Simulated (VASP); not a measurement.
# Zr3TiB4 (P-3m1) in VASP: single point with PBE

Aim: the single point of Zr3TiB4 with PBE.

Everything below comes from runs of VASP 6.6.1. Logs are shortened: lines on timing, memory, paths and dates and some standing lists are left out, and cuts for length are marked.

## Step 1: The cell of the first run

The structure is trigonal, space group P-3m1 (No. 164). The conventional cell has a = 6.067 Å, b = 6.067 Å, c = 5.877 Å, α = 90.00°, β = 90.00°, γ = 120.00°. Within 3.1 Å of Zr (site symmetry 2/m) lie 2 B at 2.32 Å and 2 Ti at 3.03 Å and 4 Zr at 3.03 Å. Within 2.8 Å of Ti (site symmetry -3m) lie 2 B at 2.13 Å. Within 3.1 Å of B (site symmetry 3m) lie 3 Zr at 2.32 Å. B (site symmetry 3m) has 1 B at 1.62 Å and 1 Ti at 2.13 Å within 2.2 Å.

The cell was generated, and may not be a known phase.

## Step 2: Single point, PBE

The input, INCAR:

```
PREC = Accurate
ENCUT = 500
EDIFF = 1E-6
ISMEAR = 0
SIGMA = 0.2
LREAL = F
LASPH = T
NELM = 120
ALGO = Normal
ISIF = 2
LWAVE = F
LCHARG = F
GGA = PE
NBANDS = 40
GGA_COMPAT = F
```

The input, KPOINTS:

```
regular mesh
0
Gamma
  4 4 3
```

The input, POSCAR:

```
Zr3TiB4
1.0
    6.0674686438      0.0000000000      0.0000000000
   -3.0337343219      5.2545819822      0.0000000000
    0.0000000000      0.0000000000      5.8766766121
Zr Ti B
3 1 4
Direct
    0.5000000000      0.0000000000      0.5000000000
    0.0000000000      0.5000000000      0.5000000000
    0.5000000000      0.5000000000      0.5000000000
    0.0000000000      0.0000000000      0.5000000000
    0.3333333333      0.6666666667      0.2404961577
    0.6666666667      0.3333333333      0.7595038423
    0.0000000000      0.0000000000      0.8621658392
    0.0000000000      0.0000000000      0.1378341608
```

Potentials or basis: VASP PAW PBE potentials, release 64 (Zr_sv, Ti_sv, B).

Launch:

```sh
cat potpaw_PBE.64/Zr_sv/POTCAR potpaw_PBE.64/Ti_sv/POTCAR potpaw_PBE.64/B/POTCAR > POTCAR
mpirun -np 1 vasp_std > vasp.out
```

OUTCAR:

```text
PREC = Accurate
   ENCUT = 500
   EDIFF = 1E-6
   ISMEAR = 0
   LREAL = F
   LASPH = T
   NELM = 120
   ISIF = 2
   GGA = PE

 ion  position               nearest neighbor table
   1  0.500  0.000  0.500-   5 2.32   6 2.32   4 3.03   4 3.03   2 3.03   3 3.03   3 3.03   2 3.03

   2  0.000  0.500  0.500-   5 2.32   6 2.32   3 3.03   3 3.03   4 3.03   4 3.03   1 3.03   1 3.03

   3  0.500  0.500  0.500-   5 2.32   6 2.32   2 3.03   2 3.03   4 3.03   1 3.03   1 3.03   4 3.03

   4  0.000  0.000  0.500-   7 2.13   8 2.13   1 3.03   1 3.03   3 3.03   2 3.03   2 3.03   3 3.03

   5  0.333  0.667  0.240-   2 2.32   1 2.32   3 2.32
   6  0.667  0.333  0.760-   2 2.32   1 2.32   3 2.32
   7  0.000  0.000  0.862-   8 1.62   4 2.13
   8  0.000  0.000  0.138-   7 1.62   4 2.13

  LATTYP: Found a hexagonal cell.
 ALAT       =     6.0674686438
 C/A-ratio  =     0.9685549209

  Lattice vectors:

 A1 = (   6.0674686438,   0.0000000000,   0.0000000000)
 A2 = (  -3.0337343219,   5.2545819822,   0.0000000000)
 A3 = (   0.0000000000,   0.0000000000,   5.8766766121)

Analysis of symmetry for initial positions (statically):
=====================================================================
 Subroutine PRICEL returns:
 Original cell was already a primitive cell.

 Routine SETGRP: Setting up the symmetry group for a
 hexagonal supercell.

 Subroutine GETGRP returns: Found 12 space group operations
 (whereof 12 operations were pure point group operations)
 out of a pool of 24 trial point group operations.

The static configuration has the point symmetry D_3d.

Analysis of symmetry for dynamics (positions and initial velocities):
=====================================================================
 Subroutine PRICEL returns:
 Original cell was already a primitive cell.

 Routine SETGRP: Setting up the symmetry group for a
 hexagonal supercell.

 Subroutine GETGRP returns: Found 12 space group operations
 (whereof 12 operations were pure point group operations)
 out of a pool of 24 trial point group operations.

The dynamic configuration has the point symmetry D_3d.

 Subroutine INISYM returns: Found 12 space group operations
 (whereof 12 operations are pure point group operations),
 and found     1 'primitive' translations

----------------------------------------------------------------------------------------

                                     Primitive cell

  volume of cell :     187.3603

  direct lattice vectors                    reciprocal lattice vectors
     6.067468644  0.000000000  0.000000000     0.164813377  0.095155048  0.000000000
    -3.033734322  5.254581982  0.000000000     0.000000000  0.190310096  0.000000000
     0.000000000  0.000000000  5.876676612     0.000000000  0.000000000  0.170164204

  length of vectors
     6.067468644  6.067468644  5.876676612     0.190310096  0.190310096  0.170164204

  position of ions in fractional coordinates (direct lattice)
     0.500000000  0.000000000  0.500000000
     0.000000000  0.500000000  0.500000000
     0.500000000  0.500000000  0.500000000
     0.000000000  0.000000000  0.500000000
     0.333333333  0.666666667  0.240496158
     0.666666667  0.333333333  0.759503842
     0.000000000  0.000000000  0.862165839
     0.000000000  0.000000000  0.137834161

  ion indices of the primitive-cell ions
   primitive index   ion index
                 1           1
                 2           2
                 3           3
                 4           4
                 5           5
                 6           6
                 7           7
                 8           8

----------------------------------------------------------------------------------------

 KPOINTS: regular mesh

Automatic generation of k-mesh.
 Grid dimensions read from file:
 generate k-points for:    4    4    3

 Generating k-lattice:

  Cartesian coordinates                     Fractional coordinates (reciprocal lattice)
     0.041203344  0.023788762  0.000000000     0.250000000  0.000000000  0.000000000
     0.000000000  0.047577524  0.000000000     0.000000000  0.250000000  0.000000000
     0.000000000  0.000000000  0.056721401     0.000000000  0.000000000  0.333333333

  Length of vectors
     0.047577524  0.047577524  0.056721401

  Shift w.r.t. Gamma in fractional coordinates (k-lattice)
     0.000000000  0.000000000  0.000000000

 Subroutine IBZKPT returns following result:
 ===========================================

 Found      9 irreducible k-points:

 Following reciprocal coordinates:
            Coordinates               Weight
  0.000000  0.000000  0.000000      1.000000
  0.250000 -0.000000  0.000000      6.000000
  0.500000 -0.000000  0.000000      3.000000
  0.250000  0.250000  0.000000      6.000000
  0.000000  0.000000  0.333333      2.000000
  0.250000 -0.000000  0.333333      6.000000
  0.000000  0.250000  0.333333      6.000000
  0.500000 -0.000000  0.333333      6.000000
  0.250000  0.250000  0.333333     12.000000
   k-points           NKPTS =      9   k-points in BZ     NKDIM =      9   number of bands    NBANDS=     40
   number of dos      NEDOS =    301   number of ions     NIONS =      8
   total plane-waves  NPLWV = 110592
   dimension x,y,z NGX =    48 NGY =   48 NGZ =   48
   dimension x,y,z NGXF=    96 NGYF=   96 NGZF=   96
   ions per type =               3   1   4
   NGX,Y,Z   is equivalent  to a cutoff of  13.15, 13.15, 13.58 a.u.
   NGXF,Y,Z  is equivalent  to a cutoff of  26.30, 26.30, 27.16 a.u.
 SYSTEM =  unknown system
   PREC   = accura    normal or accurate (medium, high low for compatibility)
   ISTART =      0    job   : 0-new  1-cont  2-samecut
   ICHARG =      2    charge: 1-file 2-atom 10-const
   ISPIN  =      1    spin polarized calculation?
   LNONCOLLINEAR =      F non collinear calculations
   LSORBIT =      F    spin-orbit coupling
   LASPH  =      T    aspherical Exc in radial PAW
   ENCUT  =  500.0 eV  36.75 Ry    6.06 a.u.  11.06 11.06 10.71*2*pi/ulx,y,z
   NELM   =    120;   NELMIN=  2; NELMDL= -5     # of ELM steps
   EDIFF  = 0.1E-05   stopping-criterion for ELM
   LREAL  =      F    real-space projection
   EDIFFG = 0.1E-04   stopping-criterion for IOM
   NSW    =      0    number of steps for IOM
   IBRION =     -1    ionic relax: 0-MD 1-quasi-New 2-CG
   NFREE  =      0    steps in history (QN), initial steepest desc. (CG)
   ISIF   =      2    stress and relaxation
   ISYM   =      2    0-nonsym 1-usesym 2-fastsym
   POTIM  = 0.5000    time-step for ionic-motion
   TEBEG  =    0.0;   TEEND  =   0.0 temperature during run
   PSTRESS=    0.0 pullay stress
   NELECT =      60.0000    total number of electrons
   NUPDOWN=      -1.0000    fix difference up-down
   EMIN   =  10.00;   EMAX   =-10.00  energy-range for DOS
   EFERMI =   0.00;   METHOD = LEGACY
   ISMEAR =     0;   SIGMA  =   0.20  broadening in eV -4-tet -1-fermi 0-gaus
   EFERMI_NEDOS =   21; number of points for ismear=-14 and -15
   IALGO  =     38    algorithm
   IMIX   =      4    mixing-type and parameters
     AMIX     =   0.40;   BMIX     =  1.00
     AMIX_MAG =   1.60;   BMIX_MAG =  1.00
  volume/ion in A,a.u.               =      23.42       158.05
  Fermi-wavevector in a.u.,A,eV,Ry     =   1.120038  2.116565 17.068305  1.254485
  Thomas-Fermi vector in A             =   2.256681
   LORBIT       =      0    0 simple, 1 ext, 2 COOP (PROOUT), +10 PAW based schemes
   GGA     = PE    functional components
   LHFCALC =     F    Hartree Fock is set to
   AEXX    =    0.0000 exact exchange contribution
   IVDW    =     0    specifies the selected vdW correction
   LEPSILON=     F    determine dielectric tensor
   LRPA    =     F    only Hartree local field effects (RPA)
 non-spin polarized calculation
 Gauss-broadening in eV      SIGMA  =   0.20
  energy-cutoff  :      500.00
  volume of cell :      187.36
 maximum number of plane-waves:      4768
 NGX is ok and might be reduce to    48

 number of electron      60.0000000 magnetization

 Free energy of the ion-electron system (eV)
  ---------------------------------------------------
  ext. energy  EPLUGINS =         0.00000000
  ---------------------------------------------------
  free energy    TOTEN  =       -47.58306703 eV

  energy without entropy =      -47.37522310  energy(sigma->0) =      -47.47914506

 E-fermi :   3.1473     XC(G=0):  -8.8512

 val. band max:        3.0654965039   @ k =   0.2500  -0.0000   0.3333
 cond. band min:       3.1526138199   @ k =   0.5000  -0.0000   0.0000
 fundamental gap:      0.0871173160
 Fermi energy:         3.1472519049

 k-point     1 :       0.0000    0.0000    0.0000
  band No.  band energies     occupation
      1     -53.0747      2.00000
      2     -45.4065      2.00000
      3     -45.2713      2.00000
      4     -45.2713      2.00000
      5     -29.4736      2.00000
      6     -29.4736      2.00000
[... 32 lines left out ...]
     39       5.5306      0.00000
     40       6.3622      0.00000

 k-point     2 :       0.2500   -0.0000    0.0000
  band No.  band energies     occupation
      1     -53.0747      2.00000
      2     -45.3897      2.00000
      3     -45.2888      2.00000
      4     -45.2713      2.00000
      5     -29.4720      2.00000
      6     -29.4693      2.00000
[... 32 lines left out ...]
     39       5.5682      0.00000
     40       5.6199      0.00000

 k-point     3 :       0.5000   -0.0000    0.0000
  band No.  band energies     occupation
      1     -53.0747      2.00000
      2     -45.3623      2.00000
      3     -45.3169      2.00000
      4     -45.2714      2.00000
      5     -29.4705      2.00000
      6     -29.4650      2.00000
[... 32 lines left out ...]
     39       5.1086      0.00000
     40       5.3686      0.00000

 k-point     4 :       0.2500    0.2500    0.0000
  band No.  band energies     occupation
      1     -53.0747      2.00000
      2     -45.3622      2.00000
      3     -45.3171      2.00000
      4     -45.2713      2.00000
      5     -29.4691      2.00000
      6     -29.4664      2.00000
[... 32 lines left out ...]
     39       4.9715      0.00000
     40       5.6318      0.00000

 k-point     5 :       0.0000    0.0000    0.3333
  band No.  band energies     occupation
      1     -53.0747      2.00000
      2     -45.4065      2.00000
      3     -45.2712      2.00000
      4     -45.2712      2.00000
      5     -29.4735      2.00000
      6     -29.4735      2.00000
[... 32 lines left out ...]
     39       5.7157      0.00000
     40       5.7157      0.00000

 k-point     6 :       0.2500   -0.0000    0.3333
  band No.  band energies     occupation
      1     -53.0747      2.00000
      2     -45.3897      2.00000
      3     -45.2888      2.00000
      4     -45.2713      2.00000
      5     -29.4720      2.00000
      6     -29.4693      2.00000
[... 32 lines left out ...]
     39       5.4864      0.00000
     40       5.5966      0.00000

 k-point     7 :       0.0000    0.2500    0.3333
  band No.  band energies     occupation
      1     -53.0747      2.00000
      2     -45.3897      2.00000
      3     -45.2888      2.00000
      4     -45.2713      2.00000
      5     -29.4720      2.00000
      6     -29.4693      2.00000
[... 32 lines left out ...]
     39       5.4166      0.00000
     40       5.7788      0.00000

 k-point     8 :       0.5000   -0.0000    0.3333
  band No.  band energies     occupation
      1     -53.0747      2.00000
      2     -45.3623      2.00000
      3     -45.3169      2.00000
      4     -45.2714      2.00000
      5     -29.4705      2.00000
      6     -29.4650      2.00000
[... 32 lines left out ...]
     39       5.3177      0.00000
     40       5.5082      0.00000

 k-point     9 :       0.2500    0.2500    0.3333
  band No.  band energies     occupation
      1     -53.0747      2.00000
      2     -45.3622      2.00000
      3     -45.3171      2.00000
      4     -45.2713      2.00000
      5     -29.4691      2.00000
      6     -29.4664      2.00000
[... 32 lines left out ...]
     39       5.4013      0.00000
     40       5.7122      0.00000

------------------------ aborting loop because EDIFF is reached ----------------------------------------

  FORCE on cell =-STRESS in cart. coord.  units (eV):
  Direction    XX          YY          ZZ          XY          YZ          ZX
  --------------------------------------------------------------------------------------
  -------------------------------------------------------------------------------------
  Total       -0.3881716     -0.3881716     -0.2008842      0.0000000      0.0000000      0.0000000
  in kB       -3.3193791     -3.3193791     -1.7178245      0.0000000      0.0000000      0.0000000
  external PRESSURE =      -2.7855276 kB  Pullay stress =       0.0000000 kB

 VOLUME and BASIS-vectors are now :
 -----------------------------------------------------------------------------
  energy-cutoff  :      500.00
  volume of cell :      187.36
      direct lattice vectors                 reciprocal lattice vectors
     6.067468644  0.000000000  0.000000000     0.164813377  0.095155048  0.000000000
    -3.033734322  5.254581982  0.000000000     0.000000000  0.190310096  0.000000000
     0.000000000  0.000000000  5.876676612     0.000000000  0.000000000  0.170164204

 POSITION                                       TOTAL-FORCE (eV/Angst)
 -----------------------------------------------------------------------------------
      3.03373      0.00000      2.93834        -0.000000      0.000000      0.000000
     -1.51687      2.62729      2.93834        -0.000000      0.000000      0.000000
      1.51687      2.62729      2.93834        -0.000000      0.000000      0.000000
      0.00000      0.00000      2.93834        -0.000000      0.000000      0.000000
     -0.00000      3.50305      1.41332        -0.000000      0.000000      0.043382
      3.03373      1.75153      4.46336         0.000000     -0.000000     -0.043382
      0.00000      0.00000      5.06667        -0.000000      0.000000     -0.011680
      0.00000      0.00000      0.81001         0.000000     -0.000000      0.011680
 -----------------------------------------------------------------------------------
    total drift:                                0.000000      0.000000     -0.000000

  FREE ENERGIE OF THE ION-ELECTRON SYSTEM (eV)
  ---------------------------------------------------
  free  energy   TOTEN  =       -47.5830670251 eV

  energy  without entropy=      -47.3752231042  energy(sigma->0) =      -47.47914506
```

Run time: 2.3 min. Hardware: 1 thread of Intel Xeon (Emerald Rapids), shared host; peak memory 0.36 GiB.

What came out:

- Free energy: -47.5831 eV
- Pressure: -0.3 GPa
- Largest force: 0.043 eV/Å
- Band gap on the k mesh: zero (bands 30 and 31 overlap by 0.16 eV)

Forces in eV/Å, atoms in the order of the input:
```
Zr   0.000  0.000  0.000
Zr   0.000  0.000  0.000
Zr   0.000  0.000  0.000
Ti   0.000  0.000  0.000
B    0.000  0.000  0.043
B    0.000  0.000 -0.043
B    0.000  0.000 -0.012
B    0.000  0.000  0.012
```

Stress tensor (GPa, compression positive):
```
-0.33  0.00  0.00
 0.00 -0.33  0.00
 0.00  0.00 -0.17
```

The gap in the log of VASP goes by the Fermi energy; the results here count the filled bands.